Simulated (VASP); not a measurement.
Set up this calculation in VASP 6.6.1, as the native input.

- Task: relaxation of cell and atoms
- Functional: PBE
- Potentials or basis: VASP PAW PBE potentials, release 64 (As)
- Cutoff: 600 eV
- k mesh: 4 × 4 × 2
- Occupations: gaussian, width 0.1 eV
- Spin: no spin polarisation
- Dipole correction: no
- Further INCAR settings: ALGO = Normal; EDIFF = 1e-06; IBRION = 2; EDIFFG = -0.025; NSW = 80; ISIF = 3

The structure of As lies in POSCAR:

```
As
1.0
   -2.9563491616      2.8157657759      2.8426403951
    2.9288931880     -2.9264312363      2.9258498820
    5.6889757881      5.5459304507     -0.1381214340
As
8
Direct
    0.0290471927      0.0388583014      0.0315120064
    0.5504716887      0.5334962441      0.5387851205
    0.2818705003      0.7846437936      0.2115663731
    0.7883416518      0.2988414905      0.7113083867
    0.7493076230      0.1726394207      0.2489411886
    0.2474143729      0.6633783143      0.7516158362
    0.4312793800      0.5187430873      1.0028140388
    0.9222675905     -0.0106006519      0.5034570497
```

These files were run (other wordings do the same):

INCAR

```
SYSTEM = As
PREC = Accurate
ENCUT = 600
EDIFF = 1E-6
ISMEAR = 0
SIGMA = 0.1
LREAL = .False.
LASPH = .True.
NELM = 100
ALGO = Normal
ISIF = 3
LWAVE = .False.
LCHARG = .False.
GGA = PE
IBRION = 2
NSW = 80
EDIFFG = -0.025
```

KPOINTS

```
regular mesh
0
Gamma
  4 4 2
  0 0 0
```

Potentials or basis: VASP PAW PBE potentials, release 64 (As).

The run is started by

```sh
$ cat potpaw_PBE.64/As/POTCAR > POTCAR
$ mpirun -np 1 vasp_std > vasp.out
```

Results of the run:

| Item | Value |
| --- | --- |
| Relaxed volume | 24.34 Å³/atom |
| Relaxed cell | a = 5.016 Å, b = 5.036 Å, c = 8.197 Å, α = 89.77°, β = 90.55°, γ = 109.84° |
| Space group after relaxing (to 0.1 Å) | I2_13 (No. 199) |
| Energy gained by relaxing | 46.4 meV/atom |
| Ionic steps | 17 |
| Pressure after relaxing | 0.0 GPa |
| Largest force after relaxing | 0.023 eV/Å |
| Band gap on the k mesh | 1.08 eV |

Run time: 9.3 min on 1 thread of AMD EPYC 9R45 96-Core Processor (Zen 5), on a shared host, peak memory 0.33 GiB.
